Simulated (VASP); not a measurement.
Write the native input for VASP 6.6.1 that does the following.

* Task: single point
* Functional: PBEsol
* Potentials or basis: VASP PAW PBE potentials, release 64 (Te, Mg)
* Cutoff: 600 eV
* k mesh: 8 × 8 × 8
* Occupations: gaussian, width 0.01 eV
* Spin: no spin polarisation
* Dipole correction: no
* Further INCAR settings: ALGO = Normal; EDIFF = 1e-06; NBANDS = 11

The structure of MgTe lies in POSCAR:

```
MgTe
1.0
    0.0000000000      3.2319988239      3.2319988239
    3.2319988239      0.0000000000      3.2319988239
    3.2319988239      3.2319988239      0.0000000000
Te Mg
1 1
Direct
    0.2500000000      0.2500000000      0.2500000000
    0.0000000000      0.0000000000      0.0000000000
```

These files were run (other wordings do the same):

INCAR

```
ALGO = Normal ; EDIFF = 1E-6
ENCUT = 600 ; GGA = PS
GGA_COMPAT = F ; ISIF = 2
ISMEAR = 0 ; LASPH = T
LCHARG = F ; LREAL = F
LWAVE = F ; NBANDS = 11
NELM = 120 ; PREC = Accurate
SIGMA = 0.01
```

KPOINTS

```
k-points
0
Gamma
  8 8 8
```

Potentials or basis: VASP PAW PBE potentials, release 64 (Te, Mg).

Run with:

```sh
$ cat potpaw_PBE.64/Te/POTCAR potpaw_PBE.64/Mg/POTCAR > POTCAR
$ mpirun -np 1 vasp_std > vasp.out
```

Results of the run:

```json
{
 "Pressure": "-0.4 GPa",
 "Band gap on the k mesh": "2.30 eV, direct"
}
```

Caveat: the PAW data sets were made with another functional, which shifts forces and pressure a little; spin-orbit coupling is left out, which moves the levels of the heavy elements.

Wall time 11 s on 1 thread of Intel(R) Xeon(R) 6975P-C (Granite Rapids), on a shared host, peak memory 0.24 GiB.
